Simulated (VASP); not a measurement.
**ZrO2: vibrations by perturbation theory with LDA**

The system is ZrO2.

```
CELL_PARAMETERS angstrom
0.00000 2.56070 2.56070
2.56070 0.00000 2.56070
2.56070 2.56070 0.00000
ATOMIC_POSITIONS crystal
Zr 0.00000 0.00000 0.00000
O 0.25000 0.25000 0.25000
O 0.75000 0.75000 0.75000
```

| Item | Value |
| --- | --- |
| Program | VASP 6.6.1 |
| Task | vibrations by perturbation theory |
| Functional | LDA |
| Potentials or basis | VASP PAW LDA potentials, release 64 (Zr_sv, O) |
| Cutoff | 600 eV |
| k mesh | 8 × 8 × 8 |
| Occupations | gaussian, width 0.01 eV |
| Spin | no spin polarisation |
| Dipole correction | no |
| Further INCAR settings | ALGO = Normal; EDIFF = 1e-08; NBANDS = 19; IBRION = 8; NSW = 1 |

```json
{
 "Electronic dielectric tensor (diagonal)": "5.88",
 "Born charges (mean of the diagonal)": "Zr +5.73; O -2.86 e",
 "Highest phonon frequency at Γ, LO-TO splitting left out": "535 cm⁻¹"
}
```

Phonon frequencies in cm⁻¹ (negative: imaginary):
```csv
q point,frequencies
"(0.000, 0.000, 0.000)",0 0 0 203 203 203 535 535 535
```

Electronic dielectric tensor:
```
5.88 0.00 0.00
0.00 5.88 0.00
0.00 0.00 5.88
```

Born effective charge tensors (e):
atom 1, Zr
```
5.73 0.00 0.00
0.00 5.73 0.00
0.00 0.00 5.73
```
atom 2, O
```
-2.86  0.00  0.00
 0.00 -2.86  0.00
 0.00  0.00 -2.86
```
atom 3, O
```
-2.86  0.00  0.00
 0.00 -2.86  0.00
 0.00  0.00 -2.86
```

It took 8.1 min on 1 thread of Intel(R) Xeon(R) Platinum 8488C (Sapphire Rapids), on a shared host, peak memory 0.38 GiB.

Caveat: the cell stands under pressure or tension, which shifts response properties.
